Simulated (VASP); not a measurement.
# PtSe2 (P-3m1) in VASP: a series of runs

Runs on PtSe2. Level: PBEsol. Tasks: vibrations by perturbation theory.

Program: VASP 6.6.1. These are calculated values, not measurements. Logs are shortened: lines on timing, memory, paths and dates and some standing lists are left out, and cuts for length are marked.

### Step 1. The cell of the first run

Symmetry: P-3m1, No. 164, trigonal system. Conventional cell: a = 3.737 Å, b = 3.737 Å, c = 4.646 Å, α = 90.00°, β = 90.00°, γ = 120.00°. Pt (site symmetry -3m) has 6 Se at 2.50 Å within 3.3 Å. Se (site symmetry 3m) has 3 Pt at 2.50 Å and 6 Se at 3.02 to 3.32 Å within 3.4 Å.

### Step 2. Vibrations by perturbation theory, PBEsol

The input, INCAR:

```
PREC = Accurate
ENCUT = 520
EDIFF = 1E-8
ISMEAR = -1
SIGMA = 0.15
LREAL = False
LASPH = True
NELM = 100
ALGO = Normal
ISIF = 2
LWAVE = False
LCHARG = False
GGA = PS
IBRION = 8
NSW = 1
```

The input, KPOINTS:

```
Automatic mesh
0
Gamma
  12 12 8
```

The input, POSCAR:

```
PtSe2
1.0
    3.7373003777      0.0000000000      0.0000000000
   -1.8686501888      3.2365970687      0.0000000000
    0.0000000000      0.0000000000      4.6460077327
Pt Se
1 2
Direct
    0.0000000000      0.0000000000      0.0000000000
    0.3333333333      0.6666666667      0.2718926336
    0.6666666667      0.3333333333      0.7281073664
```

Potentials or basis: VASP PAW PBE potentials, release 64 (Pt, Se).

On the command line:

```bash
> cat potpaw_PBE.64/Pt/POTCAR potpaw_PBE.64/Se/POTCAR > POTCAR
> mpirun -np 1 vasp_std > vasp.out
```

OUTCAR:

```text
PREC = Accurate
   ENCUT = 520
   EDIFF = 1E-8
   ISMEAR = -1
   LREAL = False
   LASPH = True
   NELM = 100
   ISIF = 2
   GGA = PS
   IBRION = 8
   NSW = 1

 ion  position               nearest neighbor table
   1  0.000  0.000  0.000-   2 2.50   3 2.50   3 2.50   2 2.50   3 2.50   2 2.50
   2  0.333  0.667  0.272-   1 2.50   1 2.50   1 2.50
   3  0.667  0.333  0.728-   1 2.50   1 2.50   1 2.50

  LATTYP: Found a hexagonal cell.
 ALAT       =     3.7373003777
 C/A-ratio  =     1.2431453892

  Lattice vectors:

 A1 = (   3.7373003777,   0.0000000000,   0.0000000000)
 A2 = (  -1.8686501888,   3.2365970687,   0.0000000000)
 A3 = (   0.0000000000,   0.0000000000,   4.6460077327)

Analysis of symmetry for initial positions (statically):
=====================================================================
 Subroutine PRICEL returns:
 Original cell was already a primitive cell.

 Routine SETGRP: Setting up the symmetry group for a
 hexagonal supercell.

 Subroutine GETGRP returns: Found 12 space group operations
 (whereof 12 operations were pure point group operations)
 out of a pool of 24 trial point group operations.

The static configuration has the point symmetry D_3d.

Analysis of symmetry for dynamics (positions and initial velocities):
=====================================================================
 Subroutine PRICEL returns:
 Original cell was already a primitive cell.

 Routine SETGRP: Setting up the symmetry group for a
 hexagonal supercell.

 Subroutine GETGRP returns: Found 12 space group operations
 (whereof 12 operations were pure point group operations)
 out of a pool of 24 trial point group operations.

The dynamic configuration has the point symmetry D_3d.

 Subroutine INISYM returns: Found 12 space group operations
 (whereof 12 operations are pure point group operations),
 and found     1 'primitive' translations

----------------------------------------------------------------------------------------

                                     Primitive cell

  volume of cell :      56.1987

  direct lattice vectors                    reciprocal lattice vectors
     3.737300378  0.000000000  0.000000000     0.267572820  0.154483239  0.000000000
    -1.868650189  3.236597069  0.000000000     0.000000000  0.308966479  0.000000000
     0.000000000  0.000000000  4.646007733     0.000000000  0.000000000  0.215238557

  length of vectors
     3.737300378  3.737300378  4.646007733     0.308966479  0.308966479  0.215238557

  position of ions in fractional coordinates (direct lattice)
     0.000000000  0.000000000  0.000000000
     0.333333333  0.666666667  0.271892634
     0.666666667  0.333333333  0.728107366

  ion indices of the primitive-cell ions
   primitive index   ion index
                 1           1
                 2           2
                 3           3

----------------------------------------------------------------------------------------

 KPOINTS: Automatic mesh

Automatic generation of k-mesh.
 Grid dimensions read from file:
 generate k-points for:   12   12    8

 Generating k-lattice:

  Cartesian coordinates                     Fractional coordinates (reciprocal lattice)
     0.022297735  0.012873603  0.000000000     0.083333333  0.000000000  0.000000000
     0.000000000  0.025747207  0.000000000     0.000000000  0.083333333  0.000000000
     0.000000000  0.000000000  0.026904820     0.000000000  0.000000000  0.125000000

  Length of vectors
     0.025747207  0.025747207  0.026904820

  Shift w.r.t. Gamma in fractional coordinates (k-lattice)
     0.000000000  0.000000000  0.000000000

 Subroutine IBZKPT returns following result:
 ===========================================

 Found    131 irreducible k-points:

 Following reciprocal coordinates:
            Coordinates               Weight
  0.000000  0.000000  0.000000      1.000000
  0.083333  0.000000  0.000000      6.000000
  0.166667  0.000000  0.000000      6.000000
  0.250000  0.000000  0.000000      6.000000
  0.333333  0.000000  0.000000      6.000000
  0.416667 -0.000000  0.000000      6.000000
[... 16 lines left out ...]
  0.166667  0.000000  0.125000      6.000000
  0.000000  0.166667  0.125000      6.000000
 [... further k-points ...]
   k-points           NKPTS =    131   k-points in BZ     NKDIM =    131   number of bands    NBANDS=     15
[... 33 lines left out ...]
   EFERMI_NEDOS =   21; number of points for ismear=-14 and -15
   IALGO  =     38    algorithm
   IMIX   =      4    mixing-type and parameters
     AMIX     =   0.40;   BMIX     =  1.00
     AMIX_MAG =   1.60;   BMIX_MAG =  1.00
  volume/ion in A,a.u.               =      18.73       126.42
  Fermi-wavevector in a.u.,A,eV,Ry     =   1.197586  2.263110 19.513656  1.434213
  Thomas-Fermi vector in A             =   2.333497
   LORBIT       =      0    0 simple, 1 ext, 2 COOP (PROOUT), +10 PAW based schemes
   GGA     = PS    functional components
   LHFCALC =     F    Hartree Fock is set to
   AEXX    =    0.0000 exact exchange contribution
   IVDW    =     0    specifies the selected vdW correction
   LEPSILON=     F    determine dielectric tensor
   LRPA    =     F    only Hartree local field effects (RPA)
 non-spin polarized calculation
  energy-cutoff  :      520.00
  volume of cell :       56.20
 maximum number of plane-waves:      1534
   NGX = 13   NGY = 13   NGZ = 17

--------------------------------------- Ionic step        1  -------------------------------------------

 number of electron      21.9999994 magnetization

 Free energy of the ion-electron system (eV)
  ---------------------------------------------------
  ext. energy  EPLUGINS =         0.00000000
  ---------------------------------------------------
  free energy    TOTEN  =       -15.89691875 eV

  energy without entropy =      -15.83813094  energy(sigma->0) =      -15.86752484

 E-fermi :   7.2388     XC(G=0): -11.2867

 val. band max:        7.1855649862   @ k =   0.0833   0.0000   0.2500
 cond. band min:       7.2421531771   @ k =   0.0000   0.3333   0.2500
 fundamental gap:      0.0565881909
 Fermi energy:         7.2388111695

 k-point     1 :       0.0000    0.0000    0.0000
  band No.  band energies     occupation
      1      -8.8225      2.00000
      2      -5.2177      2.00000
      3      -0.1872      2.00000
      4       0.7843      2.00000
      5       0.7843      2.00000
      6       3.3738      2.00000
      7       3.3738      2.00000
      8       4.7831      2.00000
      9       6.2671      1.99693
     10       6.2671      1.99693
     11       8.2263      0.00276
     12       8.2263      0.00276
     13       8.2620      0.00218
     14      10.3107      0.00000
[... 401 lines left out ...]
      2      -5.6012      2.00000
      3       0.1559      2.00000
      4       0.9322      2.00000
      5       1.4119      2.00000
      6       2.6017      2.00000
      7       3.2302      2.00000
      8       4.0811      2.00000
      9       5.3440      1.99999
     10       6.0759      1.99914
     11       7.3794      0.56283
     12       8.0913      0.00678
     13       8.6559      0.00016
     14      11.8370      0.00000
     15      12.4351      0.00000

 [... further k-points ...]

------------------------ aborting loop because EDIFF is reached ----------------------------------------

  FORCE on cell =-STRESS in cart. coord.  units (eV):
  Direction    XX          YY          ZZ          XY          YZ          ZX
  --------------------------------------------------------------------------------------
  -------------------------------------------------------------------------------------
  Total        1.4486348      1.4486348      1.4296989      0.0000000      0.0000000      0.0000000
  in kB       41.2993213     41.2993213     40.7594758      0.0000000      0.0000000      0.0000000
  external PRESSURE =      41.1193728 kB  Pullay stress =       0.0000000 kB

 VOLUME and BASIS-vectors are now :
 -----------------------------------------------------------------------------
  energy-cutoff  :      520.00
  volume of cell :       56.20
      direct lattice vectors                 reciprocal lattice vectors
     3.737300378  0.000000000  0.000000000     0.267572820  0.154483239  0.000000000
    -1.868650189  3.236597069  0.000000000     0.000000000  0.308966479  0.000000000
     0.000000000  0.000000000  4.646007733     0.000000000  0.000000000  0.215238557

 POSITION                                       TOTAL-FORCE (eV/Angst)
 -----------------------------------------------------------------------------------
      0.00000      0.00000      0.00000         0.000000      0.000000     -0.000000
     -0.00000      2.15773      1.26322         0.000000     -0.000000      0.017453
      1.86865      1.07887      3.38279        -0.000000      0.000000     -0.017453
 -----------------------------------------------------------------------------------
    total drift:                               -0.000000      0.000000      0.000000

  FREE ENERGIE OF THE ION-ELECTRON SYSTEM (eV)
  ---------------------------------------------------
  free  energy   TOTEN  =       -15.8969187454 eV

  energy  without entropy=      -15.8381309432  energy(sigma->0) =      -15.86752484

[... ionic steps 2 to 3 ...]

--------------------------------------- Ionic step        4  -------------------------------------------

------------------------ aborting loop because EDIFF is reached ----------------------------------------
[... 11 lines left out ...]
[... ionic steps 8 to 8 ...]

--------------------------------------- Ionic step        9  -------------------------------------------

 Free energy of the ion-electron system (eV)
  ---------------------------------------------------
  ---------------------------------------------------
  free energy    TOTEN  =        -0.08791095 eV

  energy without entropy =       -0.08789673

------------------------ aborting loop because EDIFF is reached ----------------------------------------

 INTERNAL STRAIN TENSOR  FOR ION    2  DIRECTION 3   (eV/Angst):
 -----------------------------------------------------------------------------
   -10.46805 -0.00000  0.00000
    -0.00000-10.46805  0.00000
    -0.00000  0.00000-10.35494

 INTERNAL STRAIN TENSOR FOR ION    3 for displacements in x,y,z  (eV/Angst):
          X           Y           Z          XY          YZ          ZX
  --------------------------------------------------------------------------------
  x    -0.00000     0.00000     0.00000    -4.27628     0.00000     7.26601
  y    -4.27628     4.27628     0.00000     0.00000     7.95639     0.00000
  z    10.46805    10.46805    10.35494     0.00000     0.00000    -0.00000

 SECOND DERIVATIVES (NOT SYMMETRIZED)
 ------------------------------------
               1X          1Y          1Z          2X          2Y          2Z          3X          3Y          3Z
  1X   -15.935212   -0.000000    0.000000    7.967606    0.000000    0.000000    7.967606    0.000000    0.000000
  1Y    -0.000000  -15.935212    0.000000    0.000000    7.967606    0.000000    0.000000    7.967606    0.000000
  1Z     0.000000    0.000000  -15.435998    0.000000    0.000000    7.717999    0.000000   -0.000000    7.717999
  2X     7.970894    0.000000   -0.000000   -7.751686   -0.000000   -0.000000   -0.219208   -0.000000    0.000000
  2Y     0.000000    7.970894    0.000000   -0.000000   -7.751686    0.000000   -0.000000   -0.219208   -0.000000
  2Z    -0.000000    0.000000    7.719612    0.000000   -0.000000  -10.495269   -0.000000    0.000000    2.775657
  3X     7.970894    0.000000   -0.000000   -0.219208   -0.000000    0.000000   -7.751686   -0.000000   -0.000000
  3Y     0.000000    7.970894    0.000000   -0.000000   -0.219208   -0.000000   -0.000000   -7.751686    0.000000
  3Z    -0.000000    0.000000    7.719612   -0.000000    0.000000    2.775657    0.000000   -0.000000  -10.495269

 Eigenvectors and eigenvalues of the dynamical matrix
 ----------------------------------------------------

   1 f  =    6.681002 THz    41.977971 2PiTHz  222.854226 cm-1    27.630390 meV
             X         Y         Z           dx          dy          dz
      0.000000  0.000000  0.000000    -0.294833   -0.600281    0.000000
     -0.000000  2.157731  1.263215     0.231760    0.471864   -0.000000
      1.868650  1.078866  3.382792     0.231760    0.471864   -0.000000
[... 43 lines left out ...]
   9 f/i=    0.000685 THz     0.004305 2PiTHz    0.022854 cm-1     0.002834 meV
             X         Y         Z           dx          dy          dz
      0.000000  0.000000  0.000000    -0.104174    0.736128   -0.000000
     -0.000000  2.157731  1.263215    -0.066262    0.468232   -0.000000
      1.868650  1.078866  3.382792    -0.066262    0.468232   -0.000000

--------------------------------------------------------------------------------------------------------

 ELASTIC MODULI CONTR FROM IONIC RELAXATION (kBar)
 Direction    XX          YY          ZZ          XY          YZ          ZX
 --------------------------------------------------------------------------------
 XX        -609.2317   -332.3856   -465.7213     -0.0000    257.5481      0.0000
 YY        -332.3856   -609.2317   -465.7213     -0.0000   -257.5481     -0.0000
 ZZ        -465.7213   -465.7213   -460.6890     -0.0000      0.0000     -0.0000
 XY          -0.0000     -0.0000     -0.0000   -138.4231     -0.0000    235.2007
 YZ         257.5481   -257.5481      0.0000     -0.0000   -479.1905     -0.0000
 ZX           0.0000     -0.0000     -0.0000    235.2007     -0.0000   -399.6398
 --------------------------------------------------------------------------------
```

It took 10 min on 1 thread of Intel Xeon 6975P-C (Granite Rapids), shared host; peak memory 1.2 GiB.

What came out:

| Property | Result |
| --- | --- |
| Highest phonon frequency at Γ, LO-TO splitting left out | 223 cm⁻¹ |

Phonon frequencies in cm⁻¹ (negative: imaginary):
```tsv
q point	frequencies
(0.000, 0.000, 0.000)	0 0 0 161 161 214 219 223 223
```

Caveat: the cell stands under pressure or tension, which shifts response properties; the PAW data sets were made with another functional, which shifts forces and pressure a little; spin-orbit coupling is left out, which moves the levels of the heavy elements.

(Part 1 of 2 ends here.)
